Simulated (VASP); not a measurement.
# Ta2SiO3 (Fmm2) in VASP: single point with PBE

Aim: the single point of Ta2SiO3 with PBE.

Program: VASP 6.6.1. These are calculated values, not measurements. Logs are shortened: lines on timing, memory, paths and dates and some standing lists are left out, and cuts for length are marked.

## 1. The cell of the first run

It takes space group Fmm2 (No. 42, orthorhombic). Conventional cell: a = 5.466 Å, b = 7.973 Å, c = 6.625 Å, α = 90.00°, β = 90.00°, γ = 90.00°. Ta (site symmetry 2) has 6 O at 2.15 to 2.49 Å and 2 Si at 2.60 Å and 2 Ta at 2.73 Å within 2.9 Å. Si (site symmetry mm2) has 1 O at 1.74 Å within 2.3 Å. Within 2.3 Å of O (site symmetry mm2) lie 1 Si at 1.74 Å. Within 3.0 Å of O (site symmetry m) lie 4 Ta at 2.15 to 2.26 Å and 2 Si at 2.61 to 2.95 Å and 5 O at 2.68 to 2.99 Å.

The cell was generated, and may not be a known phase.

## 2. Single point, PBE

INCAR reads:

```
SYSTEM = Ta2SiO3
PREC = Accurate ; ENCUT = 600
EDIFF = 1E-6 ; ISMEAR = 0
SIGMA = 0.15 ; LREAL = .FALSE.
LASPH = .TRUE. ; NELM = 120
ALGO = Normal ; ISIF = 2
LWAVE = .FALSE. ; LCHARG = .TRUE.
GGA = PE ; LELF = .TRUE.
LVHAR = .TRUE. ; NBANDS = 31
GGA_COMPAT = .FALSE.
```

KPOINTS reads:

```
regular mesh
0
G
  4 4 4
  0 0 0
```

POSCAR reads:

```
Ta2SiO3
1.0
    0.0000000000      3.9865148415      3.3124688037
    2.7330175450      0.0000000000      3.3124688037
    2.7330175450      3.9865148415      0.0000000000
Ta Si O
2 1 3
Direct
    0.2618697850      0.2618697850      0.2381302150
    0.7618697850      0.7618697850      0.7381302150
    0.1179120851      0.1179120851      0.8820879149
    0.8552187311      0.8552187311      0.1447812689
    0.6888157231      0.3143140207      0.6856859793
    0.3143140207      0.6888157231      0.3111842769
```

Potentials or basis: VASP PAW PBE potentials, release 64 (Ta_pv, Si, O).

Run with:

```console
> cat potpaw_PBE.64/Ta_pv/POTCAR potpaw_PBE.64/Si/POTCAR potpaw_PBE.64/O/POTCAR > POTCAR
> mpirun -np 1 vasp_std > vasp.out
```

OUTCAR:

```text
SYSTEM = Ta2SiO3
   PREC = Accurate
   ENCUT = 600
   EDIFF = 1E-6
   ISMEAR = 0
   LREAL = .FALSE.
   LASPH = .TRUE.
   NELM = 120
   ISIF = 2
   GGA = PE

 ion  position               nearest neighbor table
   1  0.262  0.262  0.238-   6 2.15   5 2.15   6 2.26   5 2.26   4 2.49   4 2.49   3 2.60   3 2.60
                             2 2.73   2 2.73   2 3.31   2 3.31   3 3.38   3 3.38
   2  0.762  0.762  0.738-   6 2.15   5 2.15   6 2.26   5 2.26   4 2.49   4 2.49   3 2.60   3 2.60
                             1 2.73   1 2.73   1 3.31   1 3.31   3 3.38   3 3.38
   3  0.118  0.118  0.882-   4 1.74   2 2.60   1 2.60   2 2.60   1 2.60   2 3.38   2 3.38   1 3.38
                             1 3.38
   4  0.855  0.855  0.145-   3 1.74   2 2.49   2 2.49   1 2.49   1 2.49
   5  0.689  0.314  0.686-   1 2.15   2 2.15   2 2.26   1 2.26
   6  0.314  0.689  0.311-   1 2.15   2 2.15   2 2.26   1 2.26

  LATTYP: Found a face centered orthorhombic cell.
 ALAT       =     5.4660350900
 B/A-ratio  =     1.2120188580
 C/A-ratio  =     1.4586495607

  Lattice vectors:

 A1 = (   0.0000000000,   3.9865148415,  -3.3124688037)
 A2 = (   2.7330175450,   3.9865148415,   0.0000000000)
 A3 = (   2.7330175450,   0.0000000000,  -3.3124688037)

Analysis of symmetry for initial positions (statically):
=====================================================================
 Subroutine PRICEL returns:
 Original cell was already a primitive cell.

 Routine SETGRP: Setting up the symmetry group for a
 face centered orthorhombic supercell.

 Subroutine GETGRP returns: Found  4 space group operations
 (whereof  4 operations were pure point group operations)
 out of a pool of  8 trial point group operations.

The static configuration has the point symmetry C_2v.

Analysis of symmetry for dynamics (positions and initial velocities):
=====================================================================
 Subroutine PRICEL returns:
 Original cell was already a primitive cell.

 Routine SETGRP: Setting up the symmetry group for a
 face centered orthorhombic supercell.

 Subroutine GETGRP returns: Found  4 space group operations
 (whereof  4 operations were pure point group operations)
 out of a pool of  8 trial point group operations.

The dynamic configuration has the point symmetry C_2v.

 Subroutine INISYM returns: Found  4 space group operations
 (whereof  4 operations are pure point group operations),
 and found     1 'primitive' translations

----------------------------------------------------------------------------------------

[... 98 lines left out ...]
   NFREE  =      0    steps in history (QN), initial steepest desc. (CG)
   ISIF   =      2    stress and relaxation
   ISYM   =      2    0-nonsym 1-usesym 2-fastsym
   POTIM  = 0.5000    time-step for ionic-motion
   TEBEG  =    0.0;   TEEND  =   0.0 temperature during run
   PSTRESS=    0.0 pullay stress
   NELECT =      44.0000    total number of electrons
   NUPDOWN=      -1.0000    fix difference up-down
   EMIN   =  10.00;   EMAX   =-10.00  energy-range for DOS
   EFERMI =   0.00;   METHOD = LEGACY
   ISMEAR =     0;   SIGMA  =   0.15  broadening in eV -4-tet -1-fermi 0-gaus
   EFERMI_NEDOS =   21; number of points for ismear=-14 and -15
   IALGO  =     38    algorithm
   IMIX   =      4    mixing-type and parameters
     AMIX     =   0.40;   BMIX     =  1.00
     AMIX_MAG =   1.60;   BMIX_MAG =  1.00
  volume/ion in A,a.u.               =      12.03        81.18
  Fermi-wavevector in a.u.,A,eV,Ry     =   1.388097  2.623123 26.215891  1.926814
  Thomas-Fermi vector in A             =   2.512256
   LORBIT       =      0    0 simple, 1 ext, 2 COOP (PROOUT), +10 PAW based schemes
   GGA     = PE    functional components
   LHFCALC =     F    Hartree Fock is set to
   AEXX    =    0.0000 exact exchange contribution
   IVDW    =     0    specifies the selected vdW correction
   LEPSILON=     F    determine dielectric tensor
   LRPA    =     F    only Hartree local field effects (RPA)
 non-spin polarized calculation
 Gauss-broadening in eV      SIGMA  =   0.15
  energy-cutoff  :      600.00
  volume of cell :       72.18
 maximum number of plane-waves:      2430
 NGX is ok and might be reduce to    42

 number of electron      44.0000002 magnetization

 Free energy of the ion-electron system (eV)
  ---------------------------------------------------
  ext. energy  EPLUGINS =         0.00000000
  ---------------------------------------------------
  free energy    TOTEN  =       -51.94609377 eV

  energy without entropy =      -51.92509414  energy(sigma->0) =      -51.93559396

 E-fermi :   7.3983     XC(G=0): -11.9277

 val. band max:        7.3904855639   @ k =   0.5000   0.5000   0.0000
 cond. band min:       7.4760244767   @ k =  -0.2500   0.0000   0.2500
 fundamental gap:      0.0855389129
 Fermi energy:         7.3983389014

 k-point     1 :       0.0000    0.0000    0.0000
  band No.  band energies     occupation
      1     -29.1868      2.00000
      2     -28.7401      2.00000
      3     -28.6900      2.00000
      4     -28.6368      2.00000
      5     -28.5741      2.00000
      6     -27.9110      2.00000
[... 601 lines left out ...]
     30      12.2204      0.00000
     31      13.2917      0.00000

------------------------ aborting loop because EDIFF is reached ----------------------------------------

  FORCE on cell =-STRESS in cart. coord.  units (eV):
  Direction    XX          YY          ZZ          XY          YZ          ZX
  --------------------------------------------------------------------------------------
  -------------------------------------------------------------------------------------
  Total        0.1880105     -0.0485293      0.2087561      0.0000000      0.0000000      0.0000000
  in kB        4.1732575     -1.0772019      4.6337445      0.0000000      0.0000000      0.0000000
  external PRESSURE =       2.5766000 kB  Pullay stress =       0.0000000 kB

 VOLUME and BASIS-vectors are now :
 -----------------------------------------------------------------------------
  energy-cutoff  :      600.00
  volume of cell :       72.18
      direct lattice vectors                 reciprocal lattice vectors
     0.000000000  3.986514842  3.312468804    -0.182947966  0.125422837  0.150944818
     2.733017545  0.000000000  3.312468804     0.182947966 -0.125422837  0.150944818
     2.733017545  3.986514842  0.000000000     0.182947966  0.125422837 -0.150944818

 POSITION                                       TOTAL-FORCE (eV/Angst)
 -----------------------------------------------------------------------------------
      1.36651      1.99326      1.73487         0.000000     -0.000000     -0.022250
      4.09953      5.97977      5.04734         0.000000      0.000000     -0.022250
      2.73302      3.98651      0.78116         0.000000     -0.000000      0.035220
      2.73302      3.98651      5.66577         0.000000     -0.000000     -0.023584
      2.73302      5.47947      3.32284         0.000000     -0.012493      0.016432
      2.73302      2.49356      3.32284         0.000000      0.012493      0.016432
 -----------------------------------------------------------------------------------
    total drift:                                0.000001      0.000012     -0.000180

  FREE ENERGIE OF THE ION-ELECTRON SYSTEM (eV)
  ---------------------------------------------------
  free  energy   TOTEN  =       -51.9460937736 eV

  energy  without entropy=      -51.9250941393  energy(sigma->0) =      -51.93559396
```

stdout:

```text
POSCAR found type information on POSCAR TaSiO
 POSCAR found :  3 types and       6 ions
 scaLAPACK will be used
 LDA part: xc-table for (Slater+PW92), standard interpolation
 POSCAR, INCAR and KPOINTS ok, starting setup
 FFT: planning ... GRIDC
 FFT: planning ... GRID_SOFT
 FFT: planning ... GRID
 WAVECAR not read
 entering main loop
```

Run time: 2 min. Hardware: 1 thread of Intel Xeon 8481C, shared host; peak memory 0.25 GiB.

What came out:

```yaml
Free_energy: -51.9461 eV
Pressure: 0.3 GPa
Largest_force: 0.035 eV/Å
Band_gap_on_the_k_mesh: zero (bands 22 and 23 overlap by 0.09 eV)
```

Forces in eV/Å, atoms in the order of the input:
```
Ta   0.000  0.000 -0.022
Ta   0.000  0.000 -0.022
Si   0.000  0.000  0.035
O    0.000  0.000 -0.024
O    0.000 -0.012  0.016
O    0.000  0.012  0.016
```

Levels at points of the mesh, in eV from the Fermi level:
| k point | band 19 | band 20 | band 21 | band 22 | band 23 | band 24 | band 25 | band 26 |
| --- | --- | --- | --- | --- | --- | --- | --- | --- |
| (0.00, 0.00, 0.00) | -4.22 | -3.42 | -1.41 | -0.56 | 0.14 | 1.03 | 1.77 | 2.07 |
| (0.50, 0.00, 0.00) | -4.51 | -2.57 | -1.39 | -0.09 | 0.61 | 0.95 | 1.20 | 2.00 |
| (0.50, 0.50, 0.00) | -3.90 | -1.28 | -0.83 | -0.74 | -0.01 | 0.68 | 2.06 | 2.39 |
| (0.50, 0.00, 0.50) | -3.73 | -3.70 | -2.93 | -2.34 | 0.37 | 1.27 | 2.02 | 2.09 |
| (0.00, 0.50, 0.50) | -4.18 | -1.65 | -1.10 | -0.91 | 0.95 | 0.96 | 1.95 | 2.88 |

Caveat: the k points lie up to 0.42 Å⁻¹ apart; spin-orbit coupling is left out, which moves the levels of the heavy elements.

The gap in the log of VASP goes by the Fermi energy; the results here count the filled bands.